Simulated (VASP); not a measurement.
Here is a VASP 6.6.1 calculation.

INCAR

```
ALGO = Normal ; EDIFF = 1E-7
EDIFFG = -0.04 ; ENCUT = 500
GGA = PS ; GGA_COMPAT = F
IBRION = 2 ; ISIF = 3
ISMEAR = 0 ; LASPH = T
LCHARG = F ; LREAL = F
LWAVE = F ; NELM = 120
NELMIN = 4 ; NSW = 90
PREC = Accurate ; SIGMA = 0.1
```

KPOINTS

```
k-points
0
Gamma
  4 4 4
```

Contents of POSCAR:

```
Cl
1.0
    6.1325604359      0.0000000000      0.0000000000
    0.0000000000      6.1325604359      0.0000000000
    0.0000000000      0.0000000000      6.1325604359
Cl
8
Direct
    0.5000000000      0.5000000000      0.5000000000
    0.0000000000      0.0000000000      0.0000000000
    0.2500000000      0.0000000000      0.5000000000
    0.5000000000      0.2500000000      0.0000000000
    0.5000000000      0.7500000000      0.0000000000
    0.7500000000      0.0000000000      0.5000000000
    0.0000000000      0.5000000000      0.7500000000
    0.0000000000      0.5000000000      0.2500000000
```

Potentials or basis: VASP PAW PBE potentials, release 64 (Cl).

Launch:

```sh
$ cat potpaw_PBE.64/Cl/POTCAR > POTCAR
$ mpirun -np 1 vasp_std > vasp.out
```

Q: What does it give for the relaxed volume?

A: 18.92 Å³/atom.

Q: Predict the relaxed cell.

A: a = 5.329 Å, b = 5.329 Å, c = 5.329 Å, α = 90.00°, β = 90.00°, γ = 90.00°.

Final structure:
```
Cl
1.0
     5.32898    0.00000    0.00000
     0.00000    5.32898    0.00000
     0.00000    0.00000    5.32898
Cl
8
Direct
  0.50000 0.50000 0.50000
  0.00000 0.00000 0.00000
  0.25000 0.00000 0.50000
  0.50000 0.25000 0.00000
  0.50000 0.75000 0.00000
  0.75000 0.00000 0.50000
  0.00000 0.50000 0.75000
  0.00000 0.50000 0.25000
```

Caveat: the volume moved by over 15 % at a fixed basis, so the end points are rough; the PAW data sets were made with another functional, which shifts forces and pressure a little.

Timing: the PBEsol cell relaxation behind this (8 atoms in its input) needed 12 min of wall time on one MPI rank of virtual AMD Turin. The host was shared, so the time is rough.
